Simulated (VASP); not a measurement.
# Be (Fm-3m) in VASP: further runs

Be is run at these levels: PBEsol; tasks: single point.

Program: VASP 6.6.1. These are calculated values, not measurements. Logs are shortened: lines on timing, memory, paths and dates and some standing lists are left out, and cuts for length are marked.

## (1) The cell of the first run

It takes space group Fm-3m (No. 225, cubic). The conventional cell has a = 4.180 Å, b = 4.180 Å, c = 4.180 Å, α = 90.00°, β = 90.00°, γ = 90.00°. Within 3.9 Å of Be (site symmetry m-3m) lie 12 Be at 2.96 Å.

This isn't the form of Be at room conditions, which is hcp.

## (2) Single point, PBEsol (Sr replaced by Be, lengths x 0.695, strained)

INCAR

```
SYSTEM = Be
PREC     = Accurate       ! precision mode
ENCUT    = 600            ! plane-wave cutoff, eV
EDIFF    = 1E-6           ! SCF threshold, eV
ISMEAR   = 0              ! smearing method
SIGMA    = 0.1            ! smearing width, eV
LREAL    = .False.        ! projectors in reciprocal space
LASPH    = .True.         ! aspherical terms in the spheres
NELM     = 120            ! most SCF steps
ALGO     = Normal         ! electronic algorithm
ISIF     = 2              ! what is computed and relaxed
LWAVE    = .False.        ! write WAVECAR
LCHARG   = .False.        ! write CHGCAR
GGA      = PS             ! functional
NBANDS   = 7              ! bands
GGA_COMPAT= .False.
```

KPOINTS

```
regular mesh
0
Gamma
  8 8 8
  0 0 0
```

POSCAR

```
Be
1.0
    0.0000000000      2.0901949880      2.0901949880
    2.0901949880      0.0000000000      2.0901949880
    2.0901949880      2.0901949880      0.0000000000
Be
1
Direct
    0.0000000000      0.0000000000      0.0000000000
```

Potentials or basis: VASP PAW PBE potentials, release 64 (Be).

Run with:

```sh
$ cat potpaw_PBE.64/Be/POTCAR > POTCAR
$ mpirun -np 1 vasp_std > vasp.out
```

OUTCAR:

```text
SYSTEM = Be
   PREC = Accurate
   ENCUT = 600
   EDIFF = 1E-6
   ISMEAR = 0
   LREAL = .False.
   LASPH = .True.
   NELM = 120
   ISIF = 2
   GGA = PS

 ion  position               nearest neighbor table
   1  0.000  0.000  0.000-

  LATTYP: Found a face centered cubic cell.
 ALAT       =     4.1803899760

  Lattice vectors:

 A1 = (   0.0000000000,   2.0901949880,   2.0901949880)
 A2 = (   2.0901949880,   0.0000000000,   2.0901949880)
 A3 = (   2.0901949880,   2.0901949880,   0.0000000000)

Analysis of symmetry for initial positions (statically):
=====================================================================
 Subroutine PRICEL returns:
 Original cell was already a primitive cell.

 Routine SETGRP: Setting up the symmetry group for a
 face centered cubic supercell.

 Subroutine GETGRP returns: Found 48 space group operations
 (whereof 48 operations were pure point group operations)
 out of a pool of 48 trial point group operations.

The static configuration has the point symmetry O_h .

Analysis of symmetry for dynamics (positions and initial velocities):
=====================================================================
 Subroutine PRICEL returns:
 Original cell was already a primitive cell.

 Routine SETGRP: Setting up the symmetry group for a
 face centered cubic supercell.

 Subroutine GETGRP returns: Found 48 space group operations
 (whereof 48 operations were pure point group operations)
 out of a pool of 48 trial point group operations.

The dynamic configuration has the point symmetry O_h .

 Subroutine INISYM returns: Found 48 space group operations
 (whereof 48 operations are pure point group operations),
 and found     1 'primitive' translations

----------------------------------------------------------------------------------------

                                     Primitive cell

  volume of cell :      18.2638

  direct lattice vectors                    reciprocal lattice vectors
     0.000000000  2.090194988  2.090194988    -0.239212132  0.239212132  0.239212132
     2.090194988  0.000000000  2.090194988     0.239212132 -0.239212132  0.239212132
     2.090194988  2.090194988  0.000000000     0.239212132  0.239212132 -0.239212132

  length of vectors
     2.955982100  2.955982100  2.955982100     0.414327567  0.414327567  0.414327567

  position of ions in fractional coordinates (direct lattice)
     0.000000000  0.000000000  0.000000000

  ion indices of the primitive-cell ions
   primitive index   ion index
                 1           1
[... 68 lines left out ...]
   LSORBIT =      F    spin-orbit coupling
   LASPH  =      T    aspherical Exc in radial PAW
   ENCUT  =  600.0 eV  44.10 Ry    6.64 a.u.   5.90  5.90  5.90*2*pi/ulx,y,z
   NELM   =    120;   NELMIN=  2; NELMDL= -5     # of ELM steps
   EDIFF  = 0.1E-05   stopping-criterion for ELM
   LREAL  =      F    real-space projection
   EDIFFG = 0.1E-04   stopping-criterion for IOM
   NSW    =      0    number of steps for IOM
   IBRION =     -1    ionic relax: 0-MD 1-quasi-New 2-CG
   NFREE  =      0    steps in history (QN), initial steepest desc. (CG)
   ISIF   =      2    stress and relaxation
   ISYM   =      2    0-nonsym 1-usesym 2-fastsym
   POTIM  = 0.5000    time-step for ionic-motion
   TEBEG  =    0.0;   TEEND  =   0.0 temperature during run
   PSTRESS=    0.0 pullay stress
   NELECT =       2.0000    total number of electrons
   NUPDOWN=      -1.0000    fix difference up-down
   EMIN   =  10.00;   EMAX   =-10.00  energy-range for DOS
   EFERMI =   0.00;   METHOD = LEGACY
   ISMEAR =     0;   SIGMA  =   0.10  broadening in eV -4-tet -1-fermi 0-gaus
   EFERMI_NEDOS =   21; number of points for ismear=-14 and -15
   IALGO  =     38    algorithm
   IMIX   =      4    mixing-type and parameters
     AMIX     =   0.40;   BMIX     =  1.00
     AMIX_MAG =   1.60;   BMIX_MAG =  1.00
  volume/ion in A,a.u.               =      18.26       123.25
  Fermi-wavevector in a.u.,A,eV,Ry     =   0.783228  1.480086  8.346434  0.613446
  Thomas-Fermi vector in A             =   1.887113
   LORBIT       =      0    0 simple, 1 ext, 2 COOP (PROOUT), +10 PAW based schemes
   GGA     = PS    functional components
   LHFCALC =     F    Hartree Fock is set to
   AEXX    =    0.0000 exact exchange contribution
   IVDW    =     0    specifies the selected vdW correction
   LEPSILON=     F    determine dielectric tensor
   LRPA    =     F    only Hartree local field effects (RPA)
 non-spin polarized calculation
 Gauss-broadening in eV      SIGMA  =   0.10
  energy-cutoff  :      600.00
  volume of cell :       18.26
 maximum number of plane-waves:       620
   NGX = 11   NGY = 11   NGZ = 11

 number of electron       2.0000000 magnetization

 Free energy of the ion-electron system (eV)
  ---------------------------------------------------
  ext. energy  EPLUGINS =         0.00000000
  ---------------------------------------------------
  free energy    TOTEN  =        -2.49560055 eV

  energy without entropy =       -2.49048797  energy(sigma->0) =       -2.49304426

 E-fermi :   1.3848     XC(G=0):  -8.1690

 val. band max:        1.3736917903   @ k =  -0.3750   0.2500   0.1250
 cond. band min:       1.4613130609   @ k =   0.5000   0.1250   0.0000
 fundamental gap:      0.0876212706
 Fermi energy:         1.3848217939

 k-point     1 :       0.0000    0.0000    0.0000
  band No.  band energies     occupation
      1      -5.4524      2.00000
      2      11.6986      0.00000
      3      11.6986      0.00000
      4      11.6986      0.00000
      5      19.4818      0.00000
      6      19.4818      0.00000
      7      19.4818      0.00000
[... 221 lines left out ...]
 k-point    24 :      -0.3750    0.2500    0.1250
  band No.  band energies     occupation
      1       0.5145      2.00000
      2       1.3737      1.12507
      3       7.5559      0.00000
      4       8.0192      0.00000
      5      15.1426      0.00000
      6      19.1113      0.00000
      7      21.9895      0.00000

 [... further k-points ...]
[... 5 lines left out ...]
  --------------------------------------------------------------------------------------
  -------------------------------------------------------------------------------------
  Total       -2.6788301     -2.6788301     -2.6788301      0.0000000      0.0000000     -0.0000000
  in kB     -234.9986392   -234.9986392   -234.9986392      0.0000000      0.0000000     -0.0000000
  external PRESSURE =    -234.9986392 kB  Pullay stress =       0.0000000 kB

 VOLUME and BASIS-vectors are now :
 -----------------------------------------------------------------------------
  energy-cutoff  :      600.00
  volume of cell :       18.26
      direct lattice vectors                 reciprocal lattice vectors
     0.000000000  2.090194988  2.090194988    -0.239212132  0.239212132  0.239212132
     2.090194988  0.000000000  2.090194988     0.239212132 -0.239212132  0.239212132
     2.090194988  2.090194988  0.000000000     0.239212132  0.239212132 -0.239212132

 POSITION                                       TOTAL-FORCE (eV/Angst)
 -----------------------------------------------------------------------------------
      0.00000      0.00000      0.00000         0.000000      0.000000      0.000000
 -----------------------------------------------------------------------------------
    total drift:                               -0.000000      0.000000     -0.000000

  FREE ENERGIE OF THE ION-ELECTRON SYSTEM (eV)
  ---------------------------------------------------
  free  energy   TOTEN  =        -2.4956005494 eV

  energy  without entropy=       -2.4904879713  energy(sigma->0) =       -2.49304426
```

stdout:

```text
POSCAR found type information on POSCAR Be
 POSCAR found :  1 types and       1 ions
 scaLAPACK will be used
 -----------------------------------------------------------------------------
|                                                                             |
|                                                                             |
|     You enforced a specific xc type in the INCAR file but a different       |
|     I HOPE YOU KNOW WHAT YOU ARE DOING!                                     |
|                                                                             |
 -----------------------------------------------------------------------------

 LDA part: xc-table for (Slater+PW92), standard interpolation
 POSCAR, INCAR and KPOINTS ok, starting setup
 FFT: planning ... GRIDC
 FFT: planning ... GRID_SOFT
 FFT: planning ... GRID
 WAVECAR not read
 entering main loop
```

Run time: 2.7 s. Hardware: 1 thread of Intel Xeon Platinum 8259CL at 2.50GHz (Skylake/Cascade Lake), shared host; peak memory 0.13 GiB.

Results:

```
Free energy            : -2.4956 eV
Pressure               : -23.5 GPa
Band gap on the k mesh : zero (bands 1 and 2 overlap by 2.17 eV)
```

Levels at points of the mesh, in eV from the Fermi level:
```csv
k point,band 1,band 2,band 3,band 4,band 5
"(0.00, 0.00, 0.00)",-6.84,10.31,10.31,10.31,18.10
"(0.50, 0.00, 0.00)",-1.86,-0.73,8.94,8.94,16.59
"(0.50, 0.50, 0.00)",-0.55,1.82,5.69,5.69,10.36
```

Caveat: the cell differs from its parent crystal (Sr replaced by Be, lengths x 0.695, strained); the cell stands under tension; the PAW data sets were made with another functional, which shifts forces and pressure a little.

## (3) Single point, PBEsol (Sr replaced by Be, lengths x 0.695, strained)

INCAR

```
PREC = Accurate
ENCUT = 600
EDIFF = 1E-6
ISMEAR = 0
SIGMA = 0.1
LREAL = F
LASPH = T
NELM = 120
ALGO = Normal
ISIF = 2
LWAVE = F
LCHARG = F
GGA = PS
NBANDS = 7
GGA_COMPAT = F
```

KPOINTS

```
Automatic mesh
0
Gamma
  18 18 18
```

POSCAR is that of step 2.

Potentials or basis: VASP PAW PBE potentials, release 64 (Be).

Run with:

```sh
$ cat potpaw_PBE.64/Be/POTCAR > POTCAR
$ mpirun -np 1 vasp_std > vasp.out
```

Wall time 10 s (1 thread of Intel Xeon Platinum 8259CL at 2.50GHz (Skylake/Cascade Lake), shared host); peak memory 0.15 GiB.

Results (log left out):

```yaml
Free_energy: -2.5002 eV
Pressure: -23.2 GPa
Band_gap_on_the_k_mesh: zero (bands 1 and 2 overlap by 1.81 eV)
```

Levels at points of the mesh, in eV from the Fermi level:
```tsv
k point	band 1	band 2	band 3	band 4	band 5
(0.00, 0.00, 0.00)	-6.98	10.17	10.17	10.17	17.96
(0.50, 0.00, 0.00)	-2.00	-0.87	8.80	8.80	16.45
(0.50, 0.50, 0.00)	-0.69	1.68	5.55	5.55	10.22
```

Caveat: the cell differs from its parent crystal (Sr replaced by Be, lengths x 0.695, strained); the cell stands under tension; the PAW data sets were made with another functional, which shifts forces and pressure a little.

The gap in the log of VASP goes by the Fermi energy; the results here count the filled bands.